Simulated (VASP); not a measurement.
# CeTi (Pm-3m) in VASP: single point with PBE

Aim: the single point of CeTi with PBE.

Program: VASP 6.6.1. These are calculated values, not measurements. Logs are shortened: lines on timing, memory, paths and dates and some standing lists are left out, and cuts for length are marked.

### 1 The cell of the first run

Symmetry: Pm-3m, No. 221, cubic system. Conventional cell: a = 3.629 Å, b = 3.629 Å, c = 3.629 Å, α = 90.00°, β = 90.00°, γ = 90.00°. Within 4.1 Å of Ce (site symmetry m-3m) lie 8 Ti at 3.14 Å and 6 Ce at 3.63 Å. Within 4.1 Å of Ti (site symmetry m-3m) lie 8 Ce at 3.14 Å and 6 Ti at 3.63 Å.

### 2 Single point, PBE

The input, POSCAR:

```
CeTi
1.0
    3.6287140000      0.0000000000      0.0000000000
    0.0000000000      3.6287140000      0.0000000000
    0.0000000000      0.0000000000      3.6287140000
Ce Ti
1 1
Direct
    0.0000000000      0.0000000000      0.0000000000
    0.5000000000      0.5000000000      0.5000000000
```

The input, INCAR.step1:

```
SYSTEM = CeTi
ALGO = Normal
EDIFF = 1E-6
ENCUT = 400
GGA = PE
GGA_COMPAT = .False.
ISIF = 2
ISMEAR = -1
LASPH = .True.
LCHARG = .True.
LMAXMIX = 6
LORBIT = 11
LREAL = .False.
LWAVE = .False.
NBANDS = 19
NEDOS = 2001
NELM = 200
PREC = Accurate
SIGMA = 0.1
```

The input, KPOINTS.step1:

```
k-points
0
Gamma
  7 7 7
  0 0 0
```

The input, INCAR.step2:

```
SYSTEM = CeTi
ALGO = Normal
EDIFF = 1E-6
ENCUT = 400
GGA = PE
GGA_COMPAT = .False.
ICHARG = 11
ISIF = 2
ISMEAR = -5
LASPH = .True.
LCHARG = .False.
LMAXMIX = 6
LORBIT = 11
LREAL = .False.
LWAVE = .False.
NEDOS = 2001
NELM = 200
PREC = Accurate
SIGMA = 0.1
```

The input, KPOINTS.step2:

```
k-points
0
Gamma
  11 11 11
  0 0 0
```

Potentials or basis: VASP PAW PBE potentials, release 64 (Ce, Ti_sv).

The run is started by

```sh
$ cat potpaw_PBE.64/Ce/POTCAR potpaw_PBE.64/Ti_sv/POTCAR > POTCAR
$ cp INCAR.step1 INCAR
$ cp KPOINTS.step1 KPOINTS
$ mpirun -np 1 vasp_std > vasp.out
$ cp INCAR.step2 INCAR
$ cp KPOINTS.step2 KPOINTS
$ mpirun -np 1 vasp_std > vasp.out
```

OUTCAR:

```text
SYSTEM = CeTi
   EDIFF = 1E-6
   ENCUT = 400
   GGA = PE
   ICHARG = 11
   ISIF = 2
   ISMEAR = -5
   LASPH = .True.
   LORBIT = 11
   LREAL = .False.
   NELM = 200
   PREC = Accurate

 ion  position               nearest neighbor table
   1  0.000  0.000  0.000-
   2  0.500  0.500  0.500-

  LATTYP: Found a simple cubic cell.
 ALAT       =     3.6287140000

  Lattice vectors:

 A1 = (   3.6287140000,   0.0000000000,   0.0000000000)
 A2 = (   0.0000000000,   3.6287140000,   0.0000000000)
 A3 = (   0.0000000000,   0.0000000000,   3.6287140000)

Analysis of symmetry for initial positions (statically):
=====================================================================
 Subroutine PRICEL returns:
 Original cell was already a primitive cell.

 Routine SETGRP: Setting up the symmetry group for a
 simple cubic supercell.

 Subroutine GETGRP returns: Found 48 space group operations
 (whereof 48 operations were pure point group operations)
 out of a pool of 48 trial point group operations.

The static configuration has the point symmetry O_h .

Analysis of symmetry for dynamics (positions and initial velocities):
=====================================================================
 Subroutine PRICEL returns:
 Original cell was already a primitive cell.

 Routine SETGRP: Setting up the symmetry group for a
 simple cubic supercell.

 Subroutine GETGRP returns: Found 48 space group operations
 (whereof 48 operations were pure point group operations)
 out of a pool of 48 trial point group operations.

The dynamic configuration has the point symmetry O_h .

 Subroutine INISYM returns: Found 48 space group operations
 (whereof 48 operations are pure point group operations),
 and found     1 'primitive' translations

----------------------------------------------------------------------------------------

                                     Primitive cell

  volume of cell :      47.7813

  direct lattice vectors                    reciprocal lattice vectors
     3.628714000  0.000000000  0.000000000     0.275579723  0.000000000  0.000000000
     0.000000000  3.628714000  0.000000000     0.000000000  0.275579723  0.000000000
     0.000000000  0.000000000  3.628714000     0.000000000  0.000000000  0.275579723

  length of vectors
     3.628714000  3.628714000  3.628714000     0.275579723  0.275579723  0.275579723

  position of ions in fractional coordinates (direct lattice)
     0.000000000  0.000000000  0.000000000
     0.500000000  0.500000000  0.500000000

  ion indices of the primitive-cell ions
   primitive index   ion index
                 1           1
                 2           2

----------------------------------------------------------------------------------------

 KPOINTS: k-points

Automatic generation of k-mesh.
 Grid dimensions read from file:
 generate k-points for:   11   11   11

 Generating k-lattice:

  Cartesian coordinates                     Fractional coordinates (reciprocal lattice)
     0.025052702  0.000000000  0.000000000     0.090909091  0.000000000  0.000000000
     0.000000000  0.025052702  0.000000000     0.000000000  0.090909091  0.000000000
     0.000000000  0.000000000  0.025052702     0.000000000  0.000000000  0.090909091

  Length of vectors
     0.025052702  0.025052702  0.025052702

  Shift w.r.t. Gamma in fractional coordinates (k-lattice)
     0.000000000  0.000000000  0.000000000

 TETIRR: Found    651 inequivalent tetrahedra from     7986

 Subroutine IBZKPT returns following result:
 ===========================================

 Found     56 irreducible k-points:

 Following reciprocal coordinates:
            Coordinates               Weight
  0.000000  0.000000  0.000000      1.000000
  0.090909  0.000000  0.000000      6.000000
  0.181818  0.000000  0.000000      6.000000
  0.272727  0.000000  0.000000      6.000000
  0.363636  0.000000  0.000000      6.000000
  0.454545  0.000000  0.000000      6.000000
[... 16 lines left out ...]
  0.181818  0.090909  0.090909     24.000000
  0.272727  0.090909  0.090909     24.000000
 [... further k-points ...]
   k-points           NKPTS =     56   k-points in BZ     NKDIM =     56   number of bands    NBANDS=     16
   number of dos      NEDOS =   2001   number of ions     NIONS =      2
   total plane-waves  NPLWV =  13824
   dimension x,y,z NGX =    24 NGY =   24 NGZ =   24
   dimension x,y,z NGXF=    48 NGYF=   48 NGZF=   48
   ions per type =               1   1
   NGX,Y,Z   is equivalent  to a cutoff of  11.00, 11.00, 11.00 a.u.
   NGXF,Y,Z  is equivalent  to a cutoff of  21.99, 21.99, 21.99 a.u.
 SYSTEM =  CeTi
   PREC   = accura    normal or accurate (medium, high low for compatibility)
   ISTART =      0    job   : 0-new  1-cont  2-samecut
   ICHARG =     11    charge: 1-file 2-atom 10-const
   ISPIN  =      1    spin polarized calculation?
   LNONCOLLINEAR =      F non collinear calculations
   LSORBIT =      F    spin-orbit coupling
   LASPH  =      T    aspherical Exc in radial PAW
   ENCUT  =  400.0 eV  29.40 Ry    5.42 a.u.   5.92  5.92  5.92*2*pi/ulx,y,z
   NELM   =    200;   NELMIN=  2; NELMDL=  0     # of ELM steps
   EDIFF  = 0.1E-05   stopping-criterion for ELM
   LREAL  =      F    real-space projection
   EDIFFG = 0.1E-04   stopping-criterion for IOM
   NSW    =      0    number of steps for IOM
   IBRION =     -1    ionic relax: 0-MD 1-quasi-New 2-CG
   NFREE  =      0    steps in history (QN), initial steepest desc. (CG)
   ISIF   =      2    stress and relaxation
   ISYM   =      2    0-nonsym 1-usesym 2-fastsym
   POTIM  = 0.5000    time-step for ionic-motion
   TEBEG  =    0.0;   TEEND  =   0.0 temperature during run
   PSTRESS=    0.0 pullay stress
   NELECT =      24.0000    total number of electrons
   NUPDOWN=      -1.0000    fix difference up-down
   EMIN   =  10.00;   EMAX   =-10.00  energy-range for DOS
   EFERMI =   0.00;   METHOD = LEGACY
   ISMEAR =    -5;   SIGMA  =   0.10  broadening in eV -4-tet -1-fermi 0-gaus
   EFERMI_NEDOS =   21; number of points for ismear=-14 and -15
   IALGO  =     38    algorithm
   IMIX   =      4    mixing-type and parameters
     AMIX     =   0.40;   BMIX     =  1.00
     AMIX_MAG =   1.60;   BMIX_MAG =  1.00
  volume/ion in A,a.u.               =      23.89       161.22
  Fermi-wavevector in a.u.,A,eV,Ry     =   1.301345  2.459186 23.041456  1.693499
  Thomas-Fermi vector in A             =   2.432485
   LORBIT       =     11    0 simple, 1 ext, 2 COOP (PROOUT), +10 PAW based schemes
   GGA     = PE    functional components
   LHFCALC =     F    Hartree Fock is set to
   AEXX    =    0.0000 exact exchange contribution
   IVDW    =     0    specifies the selected vdW correction
   LEPSILON=     F    determine dielectric tensor
   LRPA    =     F    only Hartree local field effects (RPA)
 non-spin polarized calculation
 Fermi weights with tetrahedron method with Bloechl corrections
  energy-cutoff  :      400.00
  volume of cell :       47.78
 maximum number of plane-waves:       895
 NGX is ok and might be reduce to    24

 number of electron      23.9999976 magnetization

 Free energy of the ion-electron system (eV)
  ---------------------------------------------------
  ext. energy  EPLUGINS =         0.00000000
  ---------------------------------------------------
  free energy    TOTEN  =       -13.13279336 eV

  energy without entropy =      -13.13279336  energy(sigma->0) =      -13.13279336

 E-fermi :   8.1176     XC(G=0): -10.9588

 val. band max:        8.1151076620   @ k =   0.4545   0.0909   0.0000
 cond. band min:       8.0978876319   @ k =   0.3636   0.3636   0.0000
 fundamental gap:     -0.0172200302
 Fermi energy:         8.1175971749

 k-point     1 :       0.0000    0.0000    0.0000
  band No.  band energies     occupation
      1     -48.8398      2.00000
      2     -26.2460      2.00000
      3     -25.0938      2.00000
      4     -25.0938      2.00000
      5     -25.0938      2.00000
      6      -8.6622      2.00000
[... 8 lines left out ...]
     15       8.6675      0.00000
     16       8.6675      0.00000

 k-point     2 :       0.0909    0.0000    0.0000
  band No.  band energies     occupation
      1     -48.8391      2.00000
      2     -26.2438      2.00000
      3     -25.0934      2.00000
      4     -25.0934      2.00000
      5     -25.0917      2.00000
      6      -8.7436      2.00000
[... 8 lines left out ...]
     15       8.6414      0.00000
     16       8.6504      0.00000

 k-point     3 :       0.1818    0.0000    0.0000
  band No.  band energies     occupation
      1     -48.8385      2.00000
      2     -26.2399      2.00000
      3     -25.0924      2.00000
      4     -25.0924      2.00000
      5     -25.0857      2.00000
      6      -8.9546      2.00000
[... 8 lines left out ...]
     15       8.5449      0.00000
     16       8.5701      0.00000

 k-point     4 :       0.2727    0.0000    0.0000
  band No.  band energies     occupation
      1     -48.8377      2.00000
      2     -26.2354      2.00000
      3     -25.0910      2.00000
      4     -25.0910      2.00000
      5     -25.0774      2.00000
      6      -9.2161      2.00000
[... 8 lines left out ...]
     15       8.4751      0.00000
     16       8.4924      0.00000
[... 324 lines left out ...]
 k-point    22 :       0.0909    0.0909    0.0909
  band No.  band energies     occupation
      1     -48.8387      2.00000
      2     -26.2390      2.00000
      3     -25.0964      2.00000
      4     -25.0964      2.00000
      5     -25.0824      2.00000
      6      -8.7521      2.00000
[... 8 lines left out ...]
     15       8.5946      0.00000
     16       8.6383      0.00000

 k-point    23 :       0.1818    0.0909    0.0909
  band No.  band energies     occupation
      1     -48.8379      2.00000
      2     -26.2315      2.00000
      3     -25.0994      2.00000
      4     -25.0953      2.00000
      5     -25.0768      2.00000
      6      -8.9409      2.00000
[... 8 lines left out ...]
     15       8.5614      0.00000
     16       8.5709      0.00000

 k-point    24 :       0.2727    0.0909    0.0909
  band No.  band energies     occupation
      1     -48.8374      2.00000
      2     -26.2230      2.00000
      3     -25.0991      2.00000
      4     -25.0939      2.00000
      5     -25.0731      2.00000
      6      -9.1957      2.00000
[... 8 lines left out ...]
     15       8.4839      0.00000
     16       8.5052      0.00000

 [... further k-points ...]

------------------------ aborting loop because EDIFF is reached ----------------------------------------

  FORCE on cell =-STRESS in cart. coord.  units (eV):
  Direction    XX          YY          ZZ          XY          YZ          ZX
  --------------------------------------------------------------------------------------
  -------------------------------------------------------------------------------------
  Total       -3.3512166     -3.3512166     -3.3512166      0.0000000     -0.0000000      0.0000000
  in kB     -112.3711588   -112.3711588   -112.3711588      0.0000000     -0.0000000      0.0000000
  external PRESSURE =    -112.3711588 kB  Pullay stress =       0.0000000 kB

 VOLUME and BASIS-vectors are now :
 -----------------------------------------------------------------------------
  energy-cutoff  :      400.00
  volume of cell :       47.78
      direct lattice vectors                 reciprocal lattice vectors
     3.628714000  0.000000000  0.000000000     0.275579723  0.000000000  0.000000000
     0.000000000  3.628714000  0.000000000     0.000000000  0.275579723  0.000000000
     0.000000000  0.000000000  3.628714000     0.000000000  0.000000000  0.275579723

 POSITION                                       TOTAL-FORCE (eV/Angst)
 -----------------------------------------------------------------------------------
      0.00000      0.00000      0.00000         0.000000      0.000000      0.000000
      1.81436      1.81436      1.81436         0.000000      0.000000      0.000000
 -----------------------------------------------------------------------------------
    total drift:                                0.000000      0.000000     -0.000000

  FREE ENERGIE OF THE ION-ELECTRON SYSTEM (eV)
  ---------------------------------------------------
  free  energy   TOTEN  =       -13.1327933636 eV

  energy  without entropy=      -13.1327933636  energy(sigma->0) =      -13.13279336

 total charge

# of ion       s       p       d       f       tot
--------------------------------------------------
    1        2.076   5.597   1.176   0.881   9.730
    2        2.243   6.055   1.929   0.000  10.227
--------------------------------------------------
tot          4.319  11.652   3.105   0.881  19.957
```

It took 26 s on 1 thread of Intel Xeon 8481C, shared host; peak memory 0.17 GiB.

Results:

```
Valence electrons inside the program's atomic spheres : Ce 9.73; Ti 10.23
```

Levels at points of the mesh, in eV from the Fermi level:
| k point | band 8 | band 9 | band 10 | band 11 | band 12 | band 13 | band 14 | band 15 | band 16 |
| --- | --- | --- | --- | --- | --- | --- | --- | --- | --- |
| (0.00, 0.00, 0.00) | -16.78 | -4.44 | -2.31 | -2.31 | 0.46 | 0.46 | 0.46 | 0.55 | 0.55 |

Caveat: spin-orbit coupling is left out, which moves the levels of the heavy elements; semilocal functionals describe open f shells poorly, which spoils levels, moments and volumes. Spin polarisation is off, so any magnetic state and its effect on volume and gap are missing.
